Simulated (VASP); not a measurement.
A run of VASP 6.6.1:

File INCAR:

```
SYSTEM = HgPd
PREC = Accurate ; ENCUT = 630
EDIFF = 1E-6 ; ISMEAR = 0
SIGMA = 0.1 ; LREAL = .FALSE.
LASPH = .TRUE. ; NELM = 120
ALGO = Normal ; ISIF = 2
LWAVE = .FALSE. ; LCHARG = .TRUE.
GGA = PS ; LELF = .TRUE.
LVHAR = .TRUE. ; NBANDS = 26
GGA_COMPAT = .FALSE.
```

File KPOINTS:

```
Automatic mesh
0
G
  14 14 12
  0 0 0
```

The input POSCAR:

```
HgPd
1.0
    3.0684897697      0.0000000000      0.0000000000
    0.0000000000      3.0684897697      0.0000000000
    0.0000000000      0.0000000000      3.8157580470
Hg Pd
1 1
Direct
    0.0000000000      0.0000000000      0.0000000000
    0.5000000000      0.5000000000      0.5000000000
```

Potentials or basis: VASP PAW PBE potentials, release 64 (Hg_sv_GW, Pd_sv_GW).

The run is started by

```bash
$ cat potpaw_PBE.64/Hg_sv_GW/POTCAR potpaw_PBE.64/Pd_sv_GW/POTCAR > POTCAR
$ mpirun -np 1 vasp_std > vasp.out
```

Hardware: 1 thread of AMD EPYC 9R14 (Zen 4), on a shared host.

Task: Estimate the wall time of this run.

Result: It took 2.8 min on 1 thread of AMD EPYC 9R14 (Zen 4), with other jobs on the host, peak memory 0.49 GiB. Counts: scf iterations 13, k points 252.
